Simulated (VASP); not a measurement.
# ZrGa3 (I4/mmm) in VASP: a series of runs

Runs on ZrGa3. Level: LDA. Tasks: electric field gradients.

All numbers are computed with VASP 6.6.1; they aren't measurements. Logs are shortened: lines on timing, memory, paths and dates and some standing lists are left out, and cuts for length are marked.

### Step 1. The cell of the first run

Symmetry: I4/mmm, No. 139, tetragonal system. The conventional cell has a = 4.049 Å, b = 4.049 Å, c = 8.900 Å, α = 90.00°, β = 90.00°, γ = 90.00°. Within 3.8 Å of Zr (site symmetry 4/mmm) lie 12 Ga at 2.86 to 3.01 Å. Ga (site symmetry 4/mmm) has 4 Zr at 2.86 Å and 8 Ga at 3.01 Å within 3.8 Å. Within 3.8 Å of Ga (site symmetry -4m2) lie 8 Ga at 2.86 to 3.01 Å and 4 Zr at 3.01 Å.

### Step 2. Electric field gradients, LDA (18.24 Å³/atom)

INCAR reads:

```
SYSTEM = ZrGa3
PREC     = Accurate       ! precision mode
ENCUT    = 520            ! plane-wave cutoff, eV
EDIFF    = 1E-8           ! SCF threshold, eV
ISMEAR   = -1             ! smearing method
SIGMA    = 0.03           ! smearing width, eV
LREAL    = .False.        ! projectors in reciprocal space
LASPH    = .True.         ! aspherical terms in the spheres
NELM     = 80             ! most SCF steps
ALGO     = Normal         ! electronic algorithm
ISIF     = 2              ! what is computed and relaxed
LWAVE    = .False.        ! write WAVECAR
LCHARG   = .False.        ! write CHGCAR
LEFG     = .True.       
NBANDS   = 34             ! bands
```

KPOINTS reads:

```
Automatic mesh
0
Gamma
  12 12 12
  0 0 0
```

POSCAR reads:

```
ZrGa3
1.0
   -2.0244412589      2.0244412589      4.4501001635
    2.0244412589     -2.0244412589      4.4501001635
    2.0244412589      2.0244412589     -4.4501001635
Zr Ga
1 3
Direct
    0.0000000000      0.0000000000      0.0000000000
    0.5000000000      0.5000000000      0.0000000000
    0.7500000000      0.2500000000      0.5000000000
    0.2500000000      0.7500000000      0.5000000000
```

Potentials or basis: VASP PAW LDA potentials, release 64 (Zr_sv, Ga_d).

Started as:

```console
> cat potpaw_LDA.64/Zr_sv/POTCAR potpaw_LDA.64/Ga_d/POTCAR > POTCAR
> mpirun -np 1 vasp_std > vasp.out
```

OUTCAR:

```text
SYSTEM = ZrGa3
   PREC = Accurate
   ENCUT = 520
   EDIFF = 1E-8
   ISMEAR = -1
   LREAL = .False.
   LASPH = .True.
   NELM = 80
   ISIF = 2

 ion  position               nearest neighbor table
   1  0.000  0.000  0.000-   2 2.86   2 2.86   2 2.86   2 2.86   4 3.01   3 3.01   4 3.01   3 3.01
                             3 3.01   3 3.01   4 3.01   4 3.01
   2  0.500  0.500  0.000-   1 2.86   1 2.86   1 2.86   1 2.86
   3  0.750  0.250  0.500-   4 2.86   4 2.86   4 2.86   4 2.86   1 3.01   1 3.01   1 3.01   1 3.01

   4  0.250  0.750  0.500-   3 2.86   3 2.86   3 2.86   3 2.86   1 3.01   1 3.01   1 3.01   1 3.01

  LATTYP: Found a body centered tetragonal cell.
 ALAT       =     4.0488825178
 C/A-ratio  =     2.1981868547

  Lattice vectors:

 A1 = (  -2.0244412589,   2.0244412589,   4.4501001635)
 A2 = (   2.0244412589,  -2.0244412589,   4.4501001635)
 A3 = (   2.0244412589,   2.0244412589,  -4.4501001635)

Analysis of symmetry for initial positions (statically):
=====================================================================
 Subroutine PRICEL returns:
 Original cell was already a primitive cell.

 Routine SETGRP: Setting up the symmetry group for a
 body centered tetragonal supercell.

 Subroutine GETGRP returns: Found 16 space group operations
 (whereof 16 operations were pure point group operations)
 out of a pool of 16 trial point group operations.

The static configuration has the point symmetry D_4h.

Analysis of symmetry for dynamics (positions and initial velocities):
=====================================================================
 Subroutine PRICEL returns:
 Original cell was already a primitive cell.

 Routine SETGRP: Setting up the symmetry group for a
 body centered tetragonal supercell.

 Subroutine GETGRP returns: Found 16 space group operations
 (whereof 16 operations were pure point group operations)
 out of a pool of 16 trial point group operations.

The dynamic configuration has the point symmetry D_4h.

 Subroutine INISYM returns: Found 16 space group operations
 (whereof 16 operations are pure point group operations),
 and found     1 'primitive' translations

----------------------------------------------------------------------------------------

                                     Primitive cell

  volume of cell :      72.9525

[... 139 lines left out ...]
 E-fermi :   6.9313     XC(G=0): -11.7857

 val. band max:        6.9070551061   @ k =  -0.3333   0.4167   0.1667
 cond. band min:       6.9360221166   @ k =  -0.4167   0.5000   0.2500
 fundamental gap:      0.0289670105
 Fermi energy:         6.9312691130

 k-point     1 :       0.0000    0.0000    0.0000
  band No.  band energies     occupation
      1     -41.5746      2.00000
      2     -19.7952      2.00000
      3     -19.7952      2.00000
      4     -19.7315      2.00000
      5      -7.8894      2.00000
      6      -7.8188      2.00000
[... 877 lines left out ...]
     33      13.2948      0.00000
     34      13.9173      0.00000

 [... further k-points ...]

------------------------ aborting loop because EDIFF is reached ----------------------------------------

  FORCE on cell =-STRESS in cart. coord.  units (eV):
  Direction    XX          YY          ZZ          XY          YZ          ZX
  --------------------------------------------------------------------------------------
  -------------------------------------------------------------------------------------
  Total       -5.7504453     -5.7504453     -1.9022696      0.0000000      0.0000000      0.0000000
  in kB     -126.2908607   -126.2908607    -41.7775052      0.0000000      0.0000000      0.0000000
  external PRESSURE =     -98.1197422 kB  Pullay stress =       0.0000000 kB

 VOLUME and BASIS-vectors are now :
 -----------------------------------------------------------------------------
  energy-cutoff  :      520.00
  volume of cell :       72.95
      direct lattice vectors                 reciprocal lattice vectors
    -2.024441259  2.024441259  4.450100164     0.000000000  0.246981728  0.112357022
     2.024441259 -2.024441259  4.450100164     0.246981728  0.000000000  0.112357022
     2.024441259  2.024441259 -4.450100164     0.246981728  0.246981728  0.000000000

 POSITION                                       TOTAL-FORCE (eV/Angst)
 -----------------------------------------------------------------------------------
      0.00000      0.00000      0.00000        -0.000000      0.000000      0.000000
      0.00000      0.00000      4.45010        -0.000000      0.000000      0.000000
     -0.00000      2.02444      2.22505         0.000000      0.000000     -0.000000
      2.02444     -0.00000      2.22505        -0.000000     -0.000000     -0.000000
 -----------------------------------------------------------------------------------
    total drift:                               -0.000000     -0.000000      0.000000

  FREE ENERGIE OF THE ION-ELECTRON SYSTEM (eV)
  ---------------------------------------------------
  free  energy   TOTEN  =       -21.9583187456 eV

  energy  without entropy=      -21.9542115934  energy(sigma->0) =      -21.95626517

 Electric field gradients (V/A^2)
---------------------------------------------------------------------
 ion       V_xx      V_yy      V_zz      V_xy      V_xz      V_yz
---------------------------------------------------------------------
   1      21.977    21.977   -43.955    -0.000    -0.000    -0.000
   2     -46.849   -46.849    93.698     0.003     0.003     0.003
   3      22.152    22.152   -44.304     0.003     0.003     0.003
   4      22.152    22.152   -44.304     0.003     0.003     0.003
---------------------------------------------------------------------

 Electric field gradients after diagonalization (V/A^2)
 (convention: |V_zz| > |V_xx| > |V_yy|)
----------------------------------------------------------------------
 ion       V_xx      V_yy      V_zz     asymmetry (V_yy - V_xx)/ V_zz
----------------------------------------------------------------------
   1      21.978    21.977   -43.955       0.000
   2     -46.852   -46.846    93.698       0.000
   3      22.155    22.149   -44.304       0.000
   4      22.155    22.149   -44.304       0.000
----------------------------------------------------------------------

           NMR quadrupolar parameters

 Cq : quadrupolar parameter    Cq=e*Q*V_zz/h
 eta: asymmetry parameters     (V_yy - V_xx)/ V_zz
 Q  : nuclear electric quadrupole moment in mb (millibarn)
----------------------------------------------------------------------
 ion       Cq(MHz)       eta       Q (mb)
----------------------------------------------------------------------
   1      -0.106       0.000       1.000
   2       0.227       0.000       1.000
   3      -0.107       0.000       1.000
   4      -0.107       0.000       1.000
----------------------------------------------------------------------
```

OSZICAR:

```text
N       E                     dE             d eps       ncg     rms          rms(c)
DAV:   1     0.465304815346E+03    0.46530E+03   -0.24310E+04 11726   0.267E+03
DAV:   2     0.378451140138E+02   -0.42746E+03   -0.41122E+03 11524   0.574E+02
DAV:   3    -0.194260491055E+02   -0.57271E+02   -0.56165E+02 13094   0.170E+02
DAV:   4    -0.227108697997E+02   -0.32848E+01   -0.32529E+01 17922   0.357E+01
DAV:   5    -0.227893417900E+02   -0.78472E-01   -0.78346E-01 15096   0.500E+00    0.117E+01
DAV:   6    -0.220341140817E+02    0.75523E+00   -0.19263E+00 12654   0.792E+00    0.420E+00
DAV:   7    -0.219740630742E+02    0.60051E-01   -0.27389E-01 17170   0.396E+00    0.170E+00
DAV:   8    -0.219590992658E+02    0.14964E-01   -0.26319E-02 14326   0.188E+00    0.267E-01
DAV:   9    -0.219583108425E+02    0.78842E-03   -0.36132E-03 14628   0.112E+00    0.896E-02
DAV:  10    -0.219583144641E+02   -0.36216E-05   -0.78823E-04 13280   0.431E-01    0.345E-02
DAV:  11    -0.219583202508E+02   -0.57867E-05   -0.15844E-04 14868   0.245E-01    0.121E-02
DAV:  12    -0.219583181960E+02    0.20548E-05   -0.28646E-05 14242   0.116E-01    0.423E-03
DAV:  13    -0.219583187284E+02   -0.53246E-06   -0.73540E-06 16754   0.224E-02    0.153E-03
DAV:  14    -0.219583187313E+02   -0.28276E-08   -0.47197E-07 19806   0.117E-02    0.838E-04
DAV:  15    -0.219583187474E+02   -0.16125E-07   -0.21761E-07 11904   0.374E-03    0.132E-04
DAV:  16    -0.219583187456E+02    0.17326E-08   -0.28570E-09  6584   0.221E-03
   1 F= -.21958319E+02 E0= -.21956265E+02  d E =-.410715E-02
```

It took 11 min on 1 thread of Intel Xeon 8481C, shared host; peak memory 0.45 GiB.

Results:

| Item | Value |
| --- | --- |
| Free energy | -21.9583 eV |
| Pressure | -9.8 GPa |
| Band gap on the k mesh | zero (an odd number of electrons rules out a gap without spin polarisation) |
| Largest electric field gradient by atom | Zr -44.0; Ga +93.7, -44.3 (each value once) V/Å² |

Stress tensor (GPa, compression positive):
```
-12.63   0.00   0.00
  0.00 -12.63   0.00
  0.00   0.00  -4.18
```

Levels at points of the mesh, in eV from the Fermi level:
| k point | band 22 | band 23 | band 24 | band 25 | band 26 | band 27 | band 28 | band 29 | band 30 | band 31 |
| --- | --- | --- | --- | --- | --- | --- | --- | --- | --- | --- |
| (0.00, 0.00, 0.00) | -2.20 | -1.50 | -1.45 | -1.45 | -0.90 | 1.54 | 1.89 | 1.89 | 3.96 | 4.05 |
| (0.50, 0.00, 0.00) | -3.72 | -3.55 | -1.43 | -0.19 | 0.58 | 2.16 | 2.29 | 2.41 | 3.30 | 4.12 |
| (0.50, 0.50, 0.00) | -5.48 | -3.32 | -2.27 | -2.25 | -1.12 | 2.47 | 2.54 | 2.66 | 3.70 | 3.84 |
| (0.50, 0.50, 0.50) | -2.88 | -1.02 | -1.02 | 0.04 | 1.20 | 1.20 | 1.60 | 3.07 | 4.38 | 4.60 |

Electric field gradients, principal values (V/Å²):
```
atom    least   middle  greatest (by size)
1 Zr   21.977   21.978             -43.955
2 Ga  -46.846  -46.852              93.698
3 Ga   22.149   22.155             -44.304
4 Ga   22.149   22.155             -44.304
```

Caveat: the stress differs along the axes, from -13 to -4 GPa; without QUAD_EFG the Cq values of the log hold for a quadrupole moment of 1 mb, not for the nuclei.

[end of part 1 of 2]

The gap in the log of VASP goes by the Fermi energy; the results here count the filled bands.